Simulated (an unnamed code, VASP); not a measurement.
# One calculation of Ru, two programs

```
Ru
1.0
     2.11886   -3.66998    0.00000
    -4.23773    0.00000    0.00000
     0.00000    0.00000   -5.33329
Ru
6
Cartesian
  2.1189 -3.6700 -2.6666
  2.1189 -3.6700 0.0000
  -2.1189 -1.2233 -1.3333
  -2.1189 -1.2233 -4.0000
  0.0000 -2.4467 -1.3333
  0.0000 -2.4467 -4.0000
```

Alike in both runs: functional r2SCAN; k mesh 12 × 12 × 8; occupations gaussian, width 0.1 eV; no spin polarisation.

The unnamed code relaxed the structure, and its values are those at the end. VASP's run is a single point on that final structure, the one shown.

```csv
,VASP,unnamed code
version,VASP 6.6.1,unnamed code
potentials or method,"VASP PAW PBE potentials, release 64 (Ru_pv)","scalar-relativistic, plane waves, PAW"
plane-wave cutoff (eV),520,500
valence electrons in the cell,84,96
```

|  | VASP | unnamed code | unnamed code less VASP |
| --- | --- | --- | --- |
| gap on the k mesh at the Fermi level (eV) | none | none | - |
| pressure (GPa) | 1.4 | 0.0 | -1.45 |

VASP's potentials were made for PBE, not for r2SCAN. A gap of «none» marks a metal or a gap that the smearing closes. VASP's potentials hold 84 valence electrons a cell and the unnamed code's 96, so a difference there can come from the potentials and not from the codes.

How long it took:

- unnamed code: 147 s of wall time on 1 thread of an Intel Xeon Platinum 8259CL (Skylake/Cascade Lake), started by `dft run input.yaml --threads 1 --pin off --max-ram 2560MiB --backend cpu --events-out ev --progress --plain --runs-dir out`.

Each run was timed once on a shared host, so it is rough. The unnamed code's time covers its whole relaxation, of 2 steps. The unnamed code was a development build.
